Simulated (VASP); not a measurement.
Wanted: the native input for a VASP 6.6.1 run.

* Task: single point
* Functional: r2SCAN
* Potentials or basis: VASP PAW PBE potentials, release 64 (Zn, Se)
* Cutoff: 520 eV
* k mesh: 8 × 8 × 8
* Occupations: gaussian, width 0.01 eV
* Spin: no spin polarisation
* Dipole correction: no
* Further INCAR settings: ALGO = Normal; EDIFF = 1e-06; NBANDS = 16

Crystal: ZnSe (Stilleite).

```
Zn Se
1.0
    -0.01770    2.83242    2.83242
     2.83242   -0.01770    2.83242
     2.81472    2.81472    0.00000
Zn Se
1 1
Direct
  0.99894 0.99894 0.00106
  0.25106 0.25106 0.24894
```

This cell differs from its parent crystal: shear xy strain -1.2%.

One way to write it, as run:

POSCAR

```
ZnSe
1.0
   -0.0177026542      2.8324246769      2.8324246769
    2.8324246769     -0.0177026542      2.8324246769
    2.8147220227      2.8147220227      0.0000000000
Zn Se
1 1
Direct
   -0.0010593292     -0.0010593292      0.0010593292
    0.2510593292      0.2510593292      0.2489406708
```

INCAR.step1

```
PREC     = Accurate       # precision mode
ENCUT    = 520            # plane-wave cutoff, eV
ISMEAR   = 0              # smearing method
SIGMA    = 0.01           # smearing width, eV
LREAL    = False          # projectors in reciprocal space
LASPH    = True           # aspherical terms in the spheres
NELM     = 60             # most SCF steps
NBANDS   = 16             # bands
GGA      = PE             # functional
ALGO     = Normal         # electronic algorithm
EDIFF    = 1E-4           # SCF threshold, eV
LWAVE    = True           # write WAVECAR
LCHARG   = False          # write CHGCAR
```

INCAR.step2

```
PREC     = Accurate       # precision mode
ENCUT    = 520            # plane-wave cutoff, eV
EDIFF    = 1E-6           # SCF threshold, eV
ISMEAR   = 0              # smearing method
SIGMA    = 0.01           # smearing width, eV
LREAL    = False          # projectors in reciprocal space
LASPH    = True           # aspherical terms in the spheres
NELM     = 60             # most SCF steps
ALGO     = Normal         # electronic algorithm
ISIF     = 2              # what is computed and relaxed
LWAVE    = False          # write WAVECAR
LCHARG   = False          # write CHGCAR
METAGGA  = R2SCAN         # meta-GGA
LMIXTAU  = True         
NBANDS   = 16             # bands
ISTART   = 1
```

KPOINTS

```
Automatic mesh
0
Gamma
  8 8 8
```

Potentials or basis: VASP PAW PBE potentials, release 64 (Zn, Se).

Command:

```sh
$ cat potpaw_PBE.64/Zn/POTCAR potpaw_PBE.64/Se/POTCAR > POTCAR
$ cp INCAR.step1 INCAR
$ mpirun -np 1 vasp_std > vasp.out
$ cp INCAR.step2 INCAR
$ mpirun -np 1 vasp_std > vasp.out
```

It gave:

```
Pressure               : 0.1 GPa
Largest force          : 0.004 eV/Å
Band gap on the k mesh : 1.83 eV, direct
```

Caveat: the cell differs from its parent crystal (shear xy strain -1.2%); the PAW data sets were made with another functional, which shifts forces and pressure a little.

Run time: 2.5 min on 1 thread of AMD EPYC 9R45 96-Core Processor (Zen 5), with other jobs on the host, peak memory 0.19 GiB.
